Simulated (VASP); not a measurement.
# BeSi22O48 (a cell with a defect) in VASP: single point with PBE

Aim: the single point of BeSi22O48 (a cell with a defect) with PBE.

Everything below comes from runs of VASP 6.6.1. Logs are shortened: lines on timing, memory, paths and dates and some standing lists are left out, and cuts for length are marked.

**1. The cell of the first run**

The cell holds a defect, 71 atoms: a = 10.042 Å, b = 10.042 Å, c = 11.019 Å, α = 90.00°, β = 90.00°, γ = 120.00°.

**2. Single point, PBE**

Input file INCAR:

```
PREC     = Accurate       # precision mode
ENCUT    = 520            # plane-wave cutoff, eV
EDIFF    = 1E-6           # SCF threshold, eV
ISMEAR   = -1             # smearing method
SIGMA    = 0.01           # smearing width, eV
LREAL    = Auto         
LASPH    = T              # aspherical terms in the spheres
NELM     = 120            # most SCF steps
ALGO     = Normal         # electronic algorithm
ISIF     = 2              # what is computed and relaxed
LWAVE    = F              # write WAVECAR
LCHARG   = F              # write CHGCAR
GGA      = PE             # functional
NELECT   = 382.0        
NBANDS   = 230            # bands
GGA_COMPAT= F
```

Input file KPOINTS:

```
Automatic mesh
0
Gamma
  1 1 1
```

Input file POSCAR:

```
BeSi22O48
1.0
   10.0416380600      0.0000000000      0.0000000000
   -5.0208190300      8.6963136500      0.0000000000
    0.0000000000      0.0000000000     11.0185484200
Si Be O
22 1 48
Direct
    0.0244353562      0.2683100097      0.1742983673
    0.2762977315      0.2682703377      0.0057707238
    0.0091273229      0.2387212655      0.6650579297
    0.2308478151     -0.0003483085      0.8360391631
   -0.0274305687      0.7295276200      0.1868608206
    0.2382992708      0.7537290240      0.0139411286
    0.2380010727      0.5481557119      0.3362300422
    0.0024543559      0.7438923273      0.6632104994
    0.2713448761      0.8100931364      0.5034422674
    0.2335003547      0.5001166213      0.8385081816
    0.4836485915      0.2111574023      0.1603335514
    0.7696831739      0.2636938009      0.0026563390
    0.7555769020      0.0100961170      0.3317903467
    0.4974247086      0.2343722964      0.6661534460
    0.7585604443      0.2546031674      0.5043853136
    0.7387643170      0.0012210921      0.8312447930
    0.5041695214      0.7536618691      0.1622921579
    0.7540436731      0.7536162176     -0.0026005240
    0.7146778941      0.4722671198      0.3281876035
    0.4955722372      0.7406355450      0.6612645988
    0.7498018913      0.7430523162      0.4918829408
    0.7454805890      0.4980705819      0.8335899294
    0.2702137334      0.2620587403      0.5239090287
    0.0930850730      0.4272688578      0.2515809610
    0.2550712774      0.4609236926      0.4563666473
    0.1549113654      0.2389213503      0.1149864711
    0.2550016183      0.3251252328      0.3965169307
    0.4443591575      0.3125533541      0.0563759378
    0.3474102830      0.0458258540      0.1750744224
    0.0781241781      0.3758226913      0.7687933725
    0.2978425764      0.4165558127      0.9281503888
    0.1322955931      0.2014911226      0.6116960005
    0.2002963927      0.1204874895      0.9132732023
    0.4270358445      0.2998561350      0.5719201622
    0.3797548259      0.0866170461      0.7494865644
    0.0002158945      0.8294987152      0.3009465379
    0.3126782912      0.9796659071      0.4900504853
    0.1075985178      0.7046343136      0.1158324083
    0.2165780303      0.6878143131      0.3848987941
    0.4057221197      0.7922210809      0.0671416934
    0.3928678271      0.6146458390      0.2516524767
    0.0749423425      0.8877091272      0.7595250918
    0.2653953621      0.8944752125      0.9270229263
    0.1292164368      0.7094618764      0.6049178845
    0.1893952133      0.6078343322      0.9195800221
    0.4170257828      0.7898049997      0.5580939309
    0.3695503063      0.5948950565      0.7403808278
    0.5543282617      0.3321567179      0.2778959517
    0.7868202848      0.4083699304      0.4330758298
    0.6437784970      0.2187192271      0.1061756009
    0.7040231237      0.1157288065      0.4063498956
    0.9281582393      0.2842906891      0.0607077243
    0.9117812719      0.1199562300      0.2566840833
    0.5909540807      0.3690618956      0.7702809550
    0.8074516065      0.4225423723      0.9338889850
    0.6307777293      0.2017805556      0.6108526952
    0.7085028253      0.1264140237      0.9005947627
    0.9202324673      0.2890728303      0.5655084284
    0.8759765868      0.0836078400      0.7339564788
    0.6191583973      0.9084552740      0.2363647098
    0.7771196461      0.9002129310      0.4270725889
    0.6074305200      0.6970815732      0.0885076657
    0.6832465506      0.5987649721      0.3985331672
    0.9068039995      0.7829837186      0.0653139572
    0.8333262447      0.5457903419      0.2145347926
    0.5830963768      0.8792626747      0.7612594400
    0.7858744161      0.9129061255      0.9318278242
    0.6189555473      0.7010570508      0.5987334945
    0.7044251591      0.6210754599      0.8943217041
    0.9036019796      0.7767651067      0.5639603116
    0.8842697542      0.5871547653      0.7368967935
```

Potentials or basis: VASP PAW PBE potentials, release 64 (Si, Be, O).

On the command line:

```bash
> cat potpaw_PBE.64/Si/POTCAR potpaw_PBE.64/Be/POTCAR potpaw_PBE.64/O/POTCAR > POTCAR
> mpirun -np 1 vasp_gam > vasp.out
```

OUTCAR:

```text
PREC = Accurate
   ENCUT = 520
   EDIFF = 1E-6
   ISMEAR = -1
   LREAL = Auto
   LASPH = T
   NELM = 120
   ISIF = 2
   GGA = PE
   NELECT = 382.0

 ion  position               nearest neighbor table
   1  0.024  0.268  0.174-  26 1.62  53 1.62  24 1.63  52 1.64   7 3.11   2 3.14
   2  0.276  0.268  0.006-  28 1.61  26 1.63  31 1.64  33 1.64  11 2.96   4 3.12   1 3.14
   3  0.009  0.239  0.665-  32 1.57  58 1.65  59 1.65  30 1.65  10 3.12  15 3.15
   4  0.231  1.000  0.836-  35 1.61  43 1.61  33 1.63  42 1.63   8 3.10   2 3.12
   5  0.973  0.730  0.187-  36 1.54  38 1.69  65 1.69  64 1.69  19 3.02  18 3.12
   6  0.238  0.754  0.014-  38 1.61  43 1.61  40 1.63  45 1.66  17 3.13
   7  0.238  0.548  0.336-  39 1.61  41 1.64  24 1.64  25 1.64  27 2.42   9 3.09  17 3.09   1 3.11
[... 10 lines left out ...]
  16  0.739  0.001  0.831-  59 1.61  66 1.62  57 1.62  67 1.63  12 3.13
  17  0.504  0.754  0.162-  41 1.61  40 1.62  60 1.62  62 1.63   7 3.09  18 3.10   6 3.13
  18  0.754  0.754  0.997-  64 1.60  69 1.63  62 1.63  67 1.63  17 3.10  22 3.10   5 3.12
  19  0.715  0.472  0.328-  48 1.62  65 1.63  63 1.65  49 1.65   5 3.02  11 3.10  15 3.12  21 3.13

  20  0.496  0.741  0.661-  46 1.60  47 1.63  68 1.63  66 1.64
  21  0.750  0.743  0.492-  70 1.61  63 1.62  61 1.63  68 1.65  19 3.13
  22  0.745  0.498  0.834-  54 1.60  71 1.62  69 1.63  55 1.63  18 3.10  12 3.10   8 3.15
  23  0.270  0.262  0.524-  34 1.52  32 1.54  27 1.58
  24  0.093  0.427  0.252-   1 1.63   7 1.64
  25  0.255  0.461  0.456-  27 1.51   7 1.64
  26  0.155  0.239  0.115-   1 1.62   2 1.63
  27  0.255  0.325  0.397-  25 1.51  23 1.58   7 2.42
  28  0.444  0.313  0.056-   2 1.61  11 1.70
  29  0.347  0.046  0.175-  11 1.54
  30  0.078  0.376  0.769-  10 1.62   3 1.65
  31  0.298  0.417  0.928-  10 1.62   2 1.64
  32  0.132  0.201  0.612-  23 1.54   3 1.57
  33  0.200  0.120  0.913-   4 1.63   2 1.64
  34  0.427  0.300  0.572-  23 1.52  14 1.57
  35  0.380  0.087  0.749-   4 1.61  14 1.64
  36  0.000  0.829  0.301-   5 1.54
  37  0.313  0.980  0.490-   9 1.54
  38  0.108  0.705  0.116-   6 1.61   5 1.69
  39  0.217  0.688  0.385-   7 1.61   9 1.69
  40  0.406  0.792  0.067-  17 1.62   6 1.63
  41  0.393  0.615  0.252-  17 1.61   7 1.64
  42  0.075  0.888  0.760-   4 1.63   8 1.64
  43  0.265  0.894  0.927-   6 1.61   4 1.61
[... 26 lines left out ...]
  70  0.904  0.777  0.564-  21 1.61   8 1.62
  71  0.884  0.587  0.737-  22 1.62   8 1.64

  LATTYP: Found a hexagonal cell.
 ALAT       =    10.0416380600
 C/A-ratio  =     1.0972859562

  Lattice vectors:

 A1 = (  10.0416380600,   0.0000000000,   0.0000000000)
 A2 = (  -5.0208190300,   8.6963136500,   0.0000000000)
 A3 = (   0.0000000000,   0.0000000000,  11.0185484200)

Analysis of symmetry for initial positions (statically):
=====================================================================
 Subroutine PRICEL returns:
 Original cell was already a primitive cell.

 Routine SETGRP: Setting up the symmetry group for a
 hexagonal supercell.

 Subroutine GETGRP returns: Found  1 space group operations
 (whereof  1 operations were pure point group operations)
 out of a pool of 24 trial point group operations.

The static configuration has the point symmetry C_1 .

Analysis of symmetry for dynamics (positions and initial velocities):
=====================================================================
 Subroutine PRICEL returns:
 Original cell was already a primitive cell.

 Routine SETGRP: Setting up the symmetry group for a
 hexagonal supercell.

 Subroutine GETGRP returns: Found  1 space group operations
 (whereof  1 operations were pure point group operations)
 out of a pool of 24 trial point group operations.

The dynamic configuration has the point symmetry C_1 .

 Subroutine INISYM returns: Found  1 space group operations
[... 178 lines left out ...]

  Length of vectors
     0.114991253  0.114991253  0.090756056

  Shift w.r.t. Gamma in fractional coordinates (k-lattice)
     0.000000000  0.000000000  0.000000000

 Subroutine IBZKPT returns following result:
 ===========================================

 Found      1 irreducible k-points:

 Following reciprocal coordinates:
            Coordinates               Weight
  0.000000  0.000000  0.000000      1.000000
   k-points           NKPTS =      1   k-points in BZ     NKDIM =      1   number of bands    NBANDS=    230
   number of dos      NEDOS =    301   number of ions     NIONS =     71
   total plane-waves  NPLWV = 537600
   dimension x,y,z NGX =    80 NGY =   80 NGZ =   84
   dimension x,y,z NGXF=   160 NGYF=  160 NGZF=  168
   ions per type =              22   1  48
   NGX,Y,Z   is equivalent  to a cutoff of  13.24, 13.24, 12.67 a.u.
   NGXF,Y,Z  is equivalent  to a cutoff of  26.49, 26.49, 25.35 a.u.
 SYSTEM =  unknown system
   PREC   = accura    normal or accurate (medium, high low for compatibility)
   ISTART =      0    job   : 0-new  1-cont  2-samecut
   ICHARG =      2    charge: 1-file 2-atom 10-const
   ISPIN  =      1    spin polarized calculation?
   LNONCOLLINEAR =      F non collinear calculations
   LSORBIT =      F    spin-orbit coupling
   LASPH  =      T    aspherical Exc in radial PAW
   ENCUT  =  520.0 eV  38.22 Ry    6.18 a.u.  18.67 18.67 20.49*2*pi/ulx,y,z
   NELM   =    120;   NELMIN=  2; NELMDL= -5     # of ELM steps
   EDIFF  = 0.1E-05   stopping-criterion for ELM
   LREAL  =      T    real-space projection
   EDIFFG = 0.1E-04   stopping-criterion for IOM
   NSW    =      0    number of steps for IOM
   IBRION =     -1    ionic relax: 0-MD 1-quasi-New 2-CG
   NFREE  =      0    steps in history (QN), initial steepest desc. (CG)
   ISIF   =      2    stress and relaxation
   ISYM   =      2    0-nonsym 1-usesym 2-fastsym
   POTIM  = 0.5000    time-step for ionic-motion
   TEBEG  =    0.0;   TEEND  =   0.0 temperature during run
   PSTRESS=    0.0 pullay stress
   NELECT =     382.0000    total number of electrons
   NUPDOWN=      -1.0000    fix difference up-down
   EMIN   =  10.00;   EMAX   =-10.00  energy-range for DOS
   EFERMI =   0.00;   METHOD = LEGACY
   ISMEAR =    -1;   SIGMA  =   0.01  broadening in eV -4-tet -1-fermi 0-gaus
   EFERMI_NEDOS =   21; number of points for ismear=-14 and -15
   IALGO  =     38    algorithm
   IMIX   =      4    mixing-type and parameters
     AMIX     =   0.40;   BMIX     =  1.00
     AMIX_MAG =   1.60;   BMIX_MAG =  1.00
  volume/ion in A,a.u.               =      13.55        91.45
  Fermi-wavevector in a.u.,A,eV,Ry     =   1.203209  2.273736 19.697331  1.447713
  Thomas-Fermi vector in A             =   2.338969
   LORBIT       =      0    0 simple, 1 ext, 2 COOP (PROOUT), +10 PAW based schemes
   GGA     = PE    functional components
   LHFCALC =     F    Hartree Fock is set to
   AEXX    =    0.0000 exact exchange contribution
   IVDW    =     0    specifies the selected vdW correction
   LEPSILON=     F    determine dielectric tensor
   LRPA    =     F    only Hartree local field effects (RPA)
 non-spin polarized calculation
  energy-cutoff  :      520.00
  volume of cell :      962.20
 maximum number of plane-waves:     12960
 NGX is ok and might be reduce to    80
   NGX = 37   NGY = 37   NGZ = 41

 number of electron     381.9999997 magnetization

 Free energy of the ion-electron system (eV)
  ---------------------------------------------------
  ext. energy  EPLUGINS =         0.00000000
  ---------------------------------------------------
  free energy    TOTEN  =      -535.00425844 eV

  energy without entropy =     -535.00425844  energy(sigma->0) =     -535.00425844

 E-fermi :   2.8651     XC(G=0):  -8.8675

 val. band max:        2.5760168484   @ k =   0.0000   0.0000   0.0000
 cond. band min:       5.8535686973   @ k =   0.0000   0.0000   0.0000
 fundamental gap:      3.2775518489
 Fermi energy:         2.8651081129

 k-point     1 :       0.0000    0.0000    0.0000
  band No.  band energies     occupation
      1     -19.3036      2.00000
      2     -19.1074      2.00000
      3     -18.9235      2.00000
      4     -18.8597      2.00000
      5     -18.8233      2.00000
      6     -18.7949      2.00000
[... 195 lines left out ...]
    202       8.7199      0.00000
    203       8.7524      0.00000
 [bands above 203 left out]

------------------------ aborting loop because EDIFF is reached ----------------------------------------

  FORCE on cell =-STRESS in cart. coord.  units (eV):
  Direction    XX          YY          ZZ          XY          YZ          ZX
  --------------------------------------------------------------------------------------
  -------------------------------------------------------------------------------------
  Total       31.3367591     31.5683344     31.1572024      0.9921721     -3.4702029      2.6015390
  in kB       52.1795726     52.5651741     51.8805886      1.6520890     -5.7783162      4.3318836
  external PRESSURE =      52.2084451 kB  Pullay stress =       0.0000000 kB

 VOLUME and BASIS-vectors are now :
 -----------------------------------------------------------------------------
  energy-cutoff  :      520.00
  volume of cell :      962.20
      direct lattice vectors                 reciprocal lattice vectors
    10.041638060  0.000000000  0.000000000     0.099585346  0.057495626  0.000000000
    -5.020819030  8.696313650  0.000000000     0.000000000  0.114991253  0.000000000
     0.000000000  0.000000000 11.018548420     0.000000000  0.000000000  0.090756056

 POSITION                                       TOTAL-FORCE (eV/Angst)
 -----------------------------------------------------------------------------------
     -1.10176      2.33331      1.92051         0.007608     -0.024207      0.001277
      1.42754      2.33296      0.06358        -0.035248     -0.000393     -0.005498
     -1.10692      2.07599      7.32797        -0.057419      0.001293      0.025699
     -2.70098      8.69328      9.21194         0.000113     -0.011887      0.011395
      6.10336      6.34420      2.05893         0.064424     -0.076177     -0.149234
     -1.39142      6.55466      0.15361         0.015169      0.020709     -0.025102
[... 63 lines left out ...]
      5.17365      6.75499      6.21402         0.004105     -0.012609      0.015322
      5.93152      5.10608      8.11953        -0.008235      0.013679      0.002446
 -----------------------------------------------------------------------------------
    total drift:                                0.008055     -0.019789     -0.017773

  FREE ENERGIE OF THE ION-ELECTRON SYSTEM (eV)
  ---------------------------------------------------
  free  energy   TOTEN  =      -535.0042584424 eV

  energy  without entropy=     -535.0042584424  energy(sigma->0) =     -535.00425844
```

It took 6.4 min on 1 thread of Intel Xeon Platinum 8375C at 2.90GHz (Ice Lake), shared host; peak memory 0.98 GiB.

What came out:

* Free energy: -535.0043 eV
* Largest force: 0.180 eV/Å

Forces in eV/Å, atoms in the order of the input:
```
Si   0.008 -0.024  0.001
Si  -0.035  0.000 -0.005
Si  -0.057  0.001  0.026
Si   0.000 -0.012  0.011
Si   0.064 -0.076 -0.149
Si   0.015  0.021 -0.025
Si  -0.025  0.005 -0.043
Si  -0.042 -0.004  0.003
Si   0.057 -0.133 -0.006
Si   0.005  0.011 -0.001
Si   0.071  0.132  0.011
Si   0.032  0.017 -0.023
Si   0.000 -0.002 -0.006
Si   0.043 -0.036  0.051
Si   0.004  0.001  0.004
Si  -0.014 -0.004 -0.002
Si   0.012  0.011 -0.005
Si  -0.023  0.005 -0.018
Si  -0.027  0.002  0.044
Si   0.012 -0.016  0.023
Si   0.008  0.019 -0.004
Si  -0.008  0.008  0.000
Be   0.031 -0.027  0.017
O    0.026  0.007  0.011
O   -0.049  0.095  0.103
O    0.004  0.013 -0.014
O    0.063 -0.118 -0.089
O    0.049  0.001  0.028
O   -0.063 -0.160  0.011
O    0.000 -0.016 -0.007
O   -0.015 -0.017  0.003
O    0.077  0.007 -0.044
O    0.011  0.008  0.004
O   -0.073  0.019 -0.047
O   -0.003  0.021 -0.009
O   -0.032  0.092  0.141
O   -0.049  0.155 -0.011
O   -0.049  0.004  0.027
O    0.000  0.026  0.029
O   -0.009 -0.018  0.007
O   -0.024  0.006  0.005
O    0.012 -0.010 -0.002
O   -0.014 -0.003 -0.001
O    0.042  0.008 -0.026
O    0.011  0.015  0.005
O   -0.044  0.001 -0.019
O   -0.005  0.006  0.002
O   -0.002 -0.025 -0.035
O   -0.015  0.000 -0.018
O   -0.051  0.002  0.025
O    0.011  0.017  0.005
O   -0.010 -0.009  0.008
O   -0.019  0.009 -0.002
O    0.008 -0.027 -0.019
O   -0.010 -0.013 -0.001
O   -0.010  0.011  0.009
O    0.006  0.011  0.013
O    0.006 -0.016  0.009
O   -0.003  0.026 -0.006
O    0.020 -0.019  0.002
O   -0.008 -0.013 -0.007
O    0.004  0.013 -0.005
O    0.020 -0.007 -0.007
O    0.035 -0.015  0.038
O    0.016  0.021 -0.026
O    0.013 -0.011 -0.007
O   -0.011 -0.012 -0.002
O   -0.001  0.012 -0.006
O    0.013  0.006  0.001
O    0.004 -0.013  0.015
O   -0.008  0.014  0.002
```

Caveat: the k points lie up to 0.72 Å⁻¹ apart; the cell carries a net charge on a neutralising background, which shifts energy and pressure; the cell is charged against a uniform background, so pressure and absolute levels hang on convention.
